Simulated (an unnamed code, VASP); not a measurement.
Two plane-wave programs on GaN

File POSCAR:

```
GaN
1.0
    0.0000000000      2.4480830405      1.9095047716
    2.4480830405      0.0000000000      1.9095047716
    2.4480830405      2.4480830405      0.0000000000
Ga N
1 1
Direct
    0.0000000000      0.0000000000      0.0000000000
    0.7500000000      0.7500000000      0.7500000000
```

File INCAR.step1:

```
SYSTEM = GaN
PREC     = Accurate       ! precision mode
ENCUT    = 520            ! plane-wave cutoff, eV
ISMEAR   = 0              ! smearing method
SIGMA    = 0.05           ! smearing width, eV
LREAL    = .FALSE.        ! projectors in reciprocal space
LASPH    = .TRUE.         ! aspherical terms in the spheres
NELM     = 100            ! most SCF steps
NBANDS   = 16             ! bands
GGA      = PE             ! functional
ALGO     = Normal         ! electronic algorithm
EDIFF    = 1E-4           ! SCF threshold, eV
LWAVE    = .TRUE.         ! write WAVECAR
LCHARG   = .FALSE.        ! write CHGCAR
```

File INCAR.step2:

```
SYSTEM = GaN
PREC     = Accurate       ! precision mode
ENCUT    = 520            ! plane-wave cutoff, eV
EDIFF    = 1E-6           ! SCF threshold, eV
ISMEAR   = 0              ! smearing method
SIGMA    = 0.05           ! smearing width, eV
LREAL    = .FALSE.        ! projectors in reciprocal space
LASPH    = .TRUE.         ! aspherical terms in the spheres
NELM     = 100            ! most SCF steps
ALGO     = Normal         ! electronic algorithm
ISIF     = 2              ! what is computed and relaxed
LWAVE    = .FALSE.        ! write WAVECAR
LCHARG   = .FALSE.        ! write CHGCAR
METAGGA  = R2SCAN         ! meta-GGA
LMIXTAU  = .TRUE.       
NBANDS   = 16             ! bands
ISTART   = 1
```

KPOINTS

```
Automatic mesh
0
G
  12 12 12
  0 0 0
```

Input for the unnamed code:

```yaml
crystal:
  lattice:
    - [0.0, 2.4480830405, 1.9095047716]
    - [2.4480830405, 0.0, 1.9095047716]
    - [2.4480830405, 2.4480830405, 0.0]
  atoms:
    - { symbol: Ga, position: [0.0, 0.0, 0.0] }
    - { symbol: "N", position: [0.75, 0.75, 0.75] }
basis:
  ecutwfc: 500
kpoints:
  mp_grid: { grid: [12, 12, 12] }
hamiltonian:
  xc: r2scan
scf:
  occupations: { method: gaussian, width: 0.05 }
output:
  forces: true
  stress: true
  eigenvalues: true
  write_density: true
  write_potential: true
  elf: true
  volumetric_format: npy
```

Alike in both runs: task single point; functional r2SCAN; k mesh 12 × 12 × 12; occupations gaussian, width 0.05 eV; no spin polarisation.

|  | VASP | unnamed code |
| --- | --- | --- |
| version | VASP 6.6.1 | unnamed code |
| potentials or method | VASP PAW PBE potentials, release 64 (Ga_d, N) | scalar-relativistic, plane waves, PAW |
| plane-wave cutoff (eV) | 520 | 500 |
| valence electrons in the cell | 18 | 18 |

|  | VASP | unnamed code | unnamed code less VASP |
| --- | --- | --- | --- |
| gap on the k mesh at the Fermi level (eV) | 1.48 | 1.49 | +0.005 |
| least direct gap on the mesh (eV) | 1.48 | 1.49 | +0.005 |
| pressure (GPa) | -4.7 | -5.6 | -0.95 |
| traceless stress, the component that is largest in VASP (GPa) | 13.46 | 13.74 | +0.282 |

VASP's potentials were made for PBE, not for r2SCAN. The functional is the same, so the differences come from potentials, cutoffs and numerics.

How long it took:

|  | unnamed code | VASP |
| --- | --- | --- |
| wall time | 8.9 s | not given |
| run on | 1 thread | 1 core |
| processor | Intel Xeon Platinum 8488C (Sapphire Rapids) | AMD EPYC 7R32 (Zen 2) |
| launch command | `dft run input.yaml --threads 1 --pin off --max-ram 2560MiB --backend cpu --events-out ev --progress --plain --runs-dir out` | `mpirun -np 1 vasp_std > vasp.out` |

Each run was timed once on a host shared with other jobs, which can slow it. A run may also have computed things that aren't shown. The unnamed code was a development build.
